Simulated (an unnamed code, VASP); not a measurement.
One calculation of S, two programs

The input INCAR:

```
ALGO     = Normal         # electronic algorithm
EDIFF    = 1E-6           # SCF threshold, eV
ENCUT    = 520            # plane-wave cutoff, eV
GGA      = PE             # functional
ISIF     = 2              # what is computed and relaxed
ISMEAR   = -1             # smearing method
LASPH    = T              # aspherical terms in the spheres
LCHARG   = F              # write CHGCAR
LREAL    = F              # projectors in reciprocal space
LWAVE    = F              # write WAVECAR
NBANDS   = 27             # bands
NELM     = 60             # most SCF steps
PREC     = Accurate       # precision mode
SIGMA    = 0.05           # smearing width, eV
```

Contents of KPOINTS:

```
k-points
0
Gamma
  9 9 9
```

Contents of POSCAR:

```
S
1.0
    5.5368009023      3.1966734914      1.8213904889
   -5.5368009023      3.1966734914      1.8213904889
    0.0000000000     -6.3933469828      1.8213904888
S
6
Direct
    0.6048406326      0.3767221109      0.2730255552
    0.2730255552      0.6048406326      0.3767221109
    0.3767221109      0.2730255552      0.6048406326
    0.3951593674      0.6232778891      0.7269744448
    0.7269744448      0.3951593674      0.6232778891
    0.6232778891      0.7269744448      0.3951593674
```

Input for the unnamed code:

```yaml
crystal:
  lattice:
    - [5.5368009023, 3.1966734914, 1.8213904889]
    - [-5.5368009023, 3.1966734914, 1.8213904889]
    - [0.0, -6.3933469828, 1.8213904888]
  atoms:
    - { symbol: S, position: [0.6048406326, 0.3767221109, 0.2730255552] }
    - { symbol: S, position: [0.2730255552, 0.6048406326, 0.3767221109] }
    - { symbol: S, position: [0.3767221109, 0.2730255552, 0.6048406326] }
    - { symbol: S, position: [0.3951593674, 0.6232778891, 0.7269744448] }
    - { symbol: S, position: [0.7269744448, 0.3951593674, 0.6232778891] }
    - { symbol: S, position: [0.6232778891, 0.7269744448, 0.3951593674] }
kpoints:
  mp_grid: { grid: [9, 9, 9] }
scf:
  occupations: { method: fermi_dirac, width: 0.05 }
hamiltonian:
  xc: pbe
  pseudopotentials: { kind: all_electron, lapw: { basis_error: 0.0005 } }
output:
  forces: true
  stress: true
  eigenvalues: true
```

Alike in both runs: task single point; functional PBE; k mesh 9 × 9 × 9; occupations fermi-dirac, width 0.05 eV; no spin polarisation.

```csv
,VASP,unnamed code
version,VASP 6.6.1,unnamed code
potentials or method,"VASP PAW PBE potentials, release 64 (S), cutoff 520 eV","all-electron LAPW, scalar-relativistic"
```

The unnamed code gave:

| Property | Result |
| --- | --- |
| gap on the k mesh at the Fermi level (eV) | 2.43 |
| pressure (GPa) | 0.0 |
| traceless stress, the component that is largest in VASP (GPa) | 0.02 |
| rms of the force components (eV/Å) | 0.003 |

**Question.** Which values does VASP return?

**Answer.** gap on the k mesh at the Fermi level (eV): 2.47; pressure (GPa): -0.4; traceless stress, the component that is largest in VASP (GPa): 0.20; rms of the force components (eV/Å): 0.076.

Atom by atom the forces differ by 0.074 eV/Å (rms over components). The unnamed code ran all-electron here, and VASP with PAW potentials.

Time and hardware:

- unnamed code: 65 s of wall time on 4 threads of an Arm Neoverse V2, started by `dft run input.yaml --threads 4 --pin off --max-ram 10240MiB --backend cpu --events-out ev --progress --plain --runs-dir out`.

Each run was timed once on a host shared with other jobs, which can slow it. A run may also have computed things that aren't shown. The unnamed code was a development build.
